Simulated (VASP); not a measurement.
Set up this calculation in VASP 6.6.1, as the native input.

* Task: single point
* Functional: PBEsol
* Potentials or basis: VASP PAW PBE potentials, release 64 (Nb_sv)
* Cutoff: 500 eV
* k mesh: 9 × 9 × 9
* Occupations: gaussian, width 0.1 eV
* Spin: no spin polarisation
* Dipole correction: no
* Further INCAR settings: ALGO = Normal; EDIFF = 1e-06; NBANDS = 12

The structure of Nb lies in POSCAR:

```
Nb
1.0
   -1.6348318697      1.6348318697      1.6348318697
    1.6348318697     -1.6348318697      1.6348318697
    1.6348318697      1.6348318697     -1.6348318697
Nb
1
Direct
    0.0000000000      0.0000000000      0.0000000000
```

One way to write it, as run:

INCAR

```
ALGO = Normal
EDIFF = 1E-6
ENCUT = 500
GGA = PS
GGA_COMPAT = False
ISIF = 2
ISMEAR = 0
LASPH = True
LCHARG = False
LREAL = False
LWAVE = False
NBANDS = 12
NELM = 120
PREC = Accurate
SIGMA = 0.1
```

KPOINTS

```
k-points
0
Gamma
  9 9 9
```

Potentials or basis: VASP PAW PBE potentials, release 64 (Nb_sv).

The run is started by

```console
$ cat potpaw_PBE.64/Nb_sv/POTCAR > POTCAR
$ mpirun -np 1 vasp_std > vasp.out
```

It gave:

The pressure is -0.4 GPa and the band gap on the k mesh is zero (an odd number of electrons rules out a gap without spin polarisation).

Caveat: the PAW data sets were made with another functional, which shifts forces and pressure a little.

Wall time 6.9 s on 1 thread of Intel Xeon 8481C, on a shared host, peak memory 0.14 GiB.
